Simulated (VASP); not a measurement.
# BN (I-4m2) in VASP: notebook, part 2 of 2

VASP 6.6.1. The steps go on from the part before.

### Step 3. Single point, LDA (strained cell)

INCAR

```
SYSTEM = BN
ALGO = Normal ; EDIFF = 1E-6
ENCUT = 600 ; GGA = CA
GGA_COMPAT = .FALSE. ; ISIF = 2
ISMEAR = 0 ; LASPH = .TRUE.
LCHARG = .FALSE. ; LREAL = .FALSE.
LWAVE = .FALSE. ; NBANDS = 11
NELM = 120 ; PREC = Accurate
SIGMA = 0.02
```

KPOINTS

```
k-points
0
G
  10 10 10
  0 0 0
```

POSCAR

```
BN
1.0
    0.0000000000      1.8078035174      1.7919173322
    1.8078035174      0.0000000000      1.7919173322
    1.8078035174      1.8078035174      0.0000000000
B N
1 1
Direct
    0.0000000000      0.0000000000      0.0000000000
    0.2500000000      0.2500000000      0.2500000000
```

Potentials or basis: VASP PAW LDA potentials, release 64 (B, N).

On the command line:

```console
$ cat potpaw_LDA.64/B/POTCAR potpaw_LDA.64/N/POTCAR > POTCAR
$ mpirun -np 1 vasp_std > vasp.out
```

OUTCAR:

```text
SYSTEM = BN
   EDIFF = 1E-6
   ENCUT = 600
   GGA = CA
   ISIF = 2
   ISMEAR = 0
   LASPH = .TRUE.
   LREAL = .FALSE.
   NELM = 120
   PREC = Accurate

 ion  position               nearest neighbor table
   1  0.000  0.000  0.000-   2 1.56   2 1.56   2 1.56   2 1.56
   2  0.250  0.250  0.250-   1 1.56   1 1.56   1 1.56   1 1.56

  LATTYP: Found a body centered tetragonal cell.
 ALAT       =     2.5566202524
 C/A-ratio  =     1.4017860732

  Lattice vectors:

 A1 = (   0.0000000000,  -1.8078035174,  -1.7919173322)
 A2 = (   0.0000000000,   1.8078035174,  -1.7919173322)
 A3 = (   1.8078035174,   0.0000000000,   1.7919173322)

Analysis of symmetry for initial positions (statically):
=====================================================================
 Subroutine PRICEL returns:
 Original cell was already a primitive cell.

 Routine SETGRP: Setting up the symmetry group for a
 body centered tetragonal supercell.

 Subroutine GETGRP returns: Found  8 space group operations
 (whereof  8 operations were pure point group operations)
 out of a pool of 16 trial point group operations.

The static configuration has the point symmetry D_2d.

Analysis of symmetry for dynamics (positions and initial velocities):
=====================================================================
 Subroutine PRICEL returns:
 Original cell was already a primitive cell.

 Routine SETGRP: Setting up the symmetry group for a
 body centered tetragonal supercell.

 Subroutine GETGRP returns: Found  8 space group operations
 (whereof  8 operations were pure point group operations)
 out of a pool of 16 trial point group operations.

The dynamic configuration has the point symmetry D_2d.

 Subroutine INISYM returns: Found  8 space group operations
 (whereof  8 operations are pure point group operations),
 and found     1 'primitive' translations

----------------------------------------------------------------------------------------

                                     Primitive cell

  volume of cell :      11.7125
[... 112 lines left out ...]
  Thomas-Fermi vector in A             =   2.560342
   LORBIT       =      0    0 simple, 1 ext, 2 COOP (PROOUT), +10 PAW based schemes
   GGA     = CA    functional components
   LHFCALC =     F    Hartree Fock is set to
   AEXX    =    0.0000 exact exchange contribution
   IVDW    =     0    specifies the selected vdW correction
   LEPSILON=     F    determine dielectric tensor
   LRPA    =     F    only Hartree local field effects (RPA)
 non-spin polarized calculation
 Gauss-broadening in eV      SIGMA  =   0.02
  energy-cutoff  :      600.00
  volume of cell :       11.71
 maximum number of plane-waves:       398
   NGX = 11   NGY = 11   NGZ = 11

 number of electron       7.9999999 magnetization

 Free energy of the ion-electron system (eV)
  ---------------------------------------------------
  ext. energy  EPLUGINS =         0.00000000
  ---------------------------------------------------
  free energy    TOTEN  =       -19.41084429 eV

  energy without entropy =      -19.41084429  energy(sigma->0) =      -19.41084429

 E-fermi :   7.6739     XC(G=0): -13.1449

 val. band max:        7.5505007076   @ k =   0.0000   0.0000   0.0000
 cond. band min:      11.7433422079   @ k =   0.5000   0.5000   0.0000
 fundamental gap:      4.1928415003
 Fermi energy:         7.6738773251

 k-point     1 :       0.0000    0.0000    0.0000
  band No.  band energies     occupation
      1     -12.6710      2.00000
      2       7.4634      2.00000
      3       7.4634      2.00000
      4       7.5505      2.00000
      5      16.1746      0.00000
      6      16.2370      0.00000
      7      16.2370      0.00000
      8      18.0680      0.00000
      9      32.1408      0.00000
     10      35.1531      0.00000
     11      35.5836      0.00000
[... 309 lines left out ...]
 k-point    24 :       0.4000    0.3000    0.0000
  band No.  band energies     occupation
      1      -8.7942      2.00000
      2       0.7873      2.00000
      3       2.9124      2.00000
      4       3.2929      2.00000
      5      13.4214      0.00000
      6      17.9733      0.00000
      7      22.9423      0.00000
      8      22.9844      0.00000
      9      27.1944      0.00000
     10      34.5182      0.00000
     11      39.1986      0.00000

 [... further k-points ...]
[... 5 lines left out ...]
  --------------------------------------------------------------------------------------
  -------------------------------------------------------------------------------------
  Total       -0.6591376     -0.6591376     -0.2638412      0.0000000      0.0000000      0.0000000
  in kB      -90.1646385    -90.1646385    -36.0913253      0.0000000      0.0000000      0.0000000
  external PRESSURE =     -72.1402008 kB  Pullay stress =       0.0000000 kB

 VOLUME and BASIS-vectors are now :
 -----------------------------------------------------------------------------
  energy-cutoff  :      600.00
  volume of cell :       11.71
      direct lattice vectors                 reciprocal lattice vectors
     0.000000000  1.807803517  1.791917332    -0.276578729  0.276578729  0.279030729
     1.807803517  0.000000000  1.791917332     0.276578729 -0.276578729  0.279030729
     1.807803517  1.807803517  0.000000000     0.276578729  0.276578729 -0.279030729

 POSITION                                       TOTAL-FORCE (eV/Angst)
 -----------------------------------------------------------------------------------
      0.00000      0.00000      0.00000        -0.000000     -0.000000     -0.000000
      0.90390      0.90390      0.89596         0.000000      0.000000      0.000000
 -----------------------------------------------------------------------------------
    total drift:                               -0.000000     -0.000000      0.000000

  FREE ENERGIE OF THE ION-ELECTRON SYSTEM (eV)
  ---------------------------------------------------
  free  energy   TOTEN  =       -19.4108442888 eV

  energy  without entropy=      -19.4108442888  energy(sigma->0) =      -19.41084429
```

stdout:

```text
POSCAR found type information on POSCAR B N
 POSCAR found :  2 types and       2 ions
 scaLAPACK will be used
 LDA part: xc-table for (Slater(with rela. corr.)+CA(PZ))
 , standard interpolation
 POSCAR, INCAR and KPOINTS ok, starting setup
 FFT: planning ... GRIDC
 FFT: planning ... GRID_SOFT
 FFT: planning ... GRID
 WAVECAR not read
 entering main loop
```

It took 10 s on 1 thread of Intel Xeon (Emerald Rapids), shared host; peak memory 0.12 GiB.

Results:

| Item | Value |
| --- | --- |
| Free energy | -19.4108 eV |
| Pressure | -7.2 GPa |
| Band gap on the k mesh | 4.19 eV (least direct gap 8.62 eV) |

Levels at points of the mesh, in eV from the valence-band top:
| k point | band 1 | band 2 | band 3 | band 4 | band 5 | band 6 | band 7 | band 8 |
| --- | --- | --- | --- | --- | --- | --- | --- | --- |
| (0.00, 0.00, 0.00) | -20.22 | -0.09 | -0.09 | 0.00 | 8.62 | 8.69 | 8.69 | 10.52 |
| (0.50, 0.00, 0.00) | -15.90 | -10.85 | -2.09 | -1.95 | 10.20 | 10.50 | 10.66 | 15.04 |
| (0.50, 0.50, 0.00) | -14.44 | -8.91 | -5.11 | -5.11 | 4.19 | 9.00 | 17.78 | 17.78 |
| (0.50, 0.00, 0.50) | -14.55 | -9.04 | -4.99 | -4.98 | 4.35 | 9.20 | 17.69 | 17.82 |

Caveat: the cell differs from its parent crystal (strained cell); the stress differs along the axes, from -9 to -4 GPa. A k mesh can miss the band edges.

### Step 4. Single point, LDA

INCAR

```
PREC     = Accurate       # precision mode
ENCUT    = 600            # plane-wave cutoff, eV
EDIFF    = 1E-6           # SCF threshold, eV
ISMEAR   = 0              # smearing method
SIGMA    = 0.01           # smearing width, eV
LREAL    = F              # projectors in reciprocal space
LASPH    = T              # aspherical terms in the spheres
NELM     = 120            # most SCF steps
ALGO     = Normal         # electronic algorithm
ISIF     = 2              # what is computed and relaxed
LWAVE    = F              # write WAVECAR
LCHARG   = T              # write CHGCAR
LELF     = T              # ELF
LVHAR    = T            
NBANDS   = 11             # bands
GGA_COMPAT= F
```

KPOINTS

```
Automatic mesh
0
Gamma
  10 10 10
```

POSCAR

```
BN
1.0
    0.0000000000      1.8078035174      1.7816082533
    1.8078035174      0.0000000000      1.7816082533
    1.8078035174      1.8078035174      0.0000000000
B N
1 1
Direct
    0.0000000000      0.0000000000      0.0000000000
    0.2500000000      0.2500000000      0.2500000000
```

On the command line:

```console
$ cat potpaw_LDA.64/B/POTCAR potpaw_LDA.64/N/POTCAR > POTCAR
$ mpirun -np 1 vasp_std > vasp.out
```

Run time: 18 s. Hardware: 1 thread of Intel Xeon (Emerald Rapids), shared host; peak memory 0.12 GiB.

The run converged. Its results:

```yaml
Free_energy: -19.4113 eV
Pressure: -5.0 GPa
Band_gap_on_the_k_mesh: 4.09 eV (least direct gap 8.59 eV)
```

Stress tensor (GPa, compression positive):
```
-7.99  0.00  0.00
 0.00 -7.99  0.00
 0.00  0.00  0.92
```

Levels at points of the mesh, in eV from the valence-band top:
```
           k point  band 1  band 2  band 3  band 4  band 5  band 6  band 7  band 8
(0.00, 0.00, 0.00)  -20.32   -0.14   -0.14    0.00    8.59    8.69    8.69   10.57
(0.50, 0.00, 0.00)  -15.97  -10.94   -2.18   -1.96   10.16   10.46   10.77   15.06
(0.50, 0.50, 0.00)  -14.46   -8.93   -5.22   -5.22    4.09    8.90   17.84   17.84
(0.50, 0.00, 0.50)  -14.64   -9.14   -5.03   -5.02    4.35    9.25   17.69   17.91
```

Caveat: the stress differs along the axes, from -8 to 1 GPa. A k mesh can miss the band edges.

### Step 5. The runs side by side

```tsv
task	cell	cutoff (eV)	smearing	gap on the mesh (eV)	pressure (GPa)
relaxation of the atoms	atoms relaxed from a = 2.536, b = 2.536, c = 2.557 Å, angles 59.7, 59.7, 60.5°, 2 atoms	520	gaussian 0.02 eV	4.07	-4.3
single point	a = 2.545, b = 2.545, c = 2.557 Å, angles 59.9, 59.9, 60.3°, 2 atoms	600	gaussian 0.02 eV	4.19	-7.2
single point	a = 2.538, b = 2.538, c = 2.557 Å, angles 59.8, 59.8, 60.5°, 2 atoms	600	gaussian 0.01 eV	4.09	-5.0
```

Alike in all rows: level LDA; potentials or basis VASP PAW LDA potentials, release 64 (B, N); no spin polarisation; k mesh 10 × 10 × 10.

Caveats: the stress differs along the axes, from -9 to -4 GPa (at least some runs); the stress differs along the axes, from -8 to 1 GPa (at least some runs).

Total energies depend on the potentials used, so only differences within one code and one set of settings carry meaning.
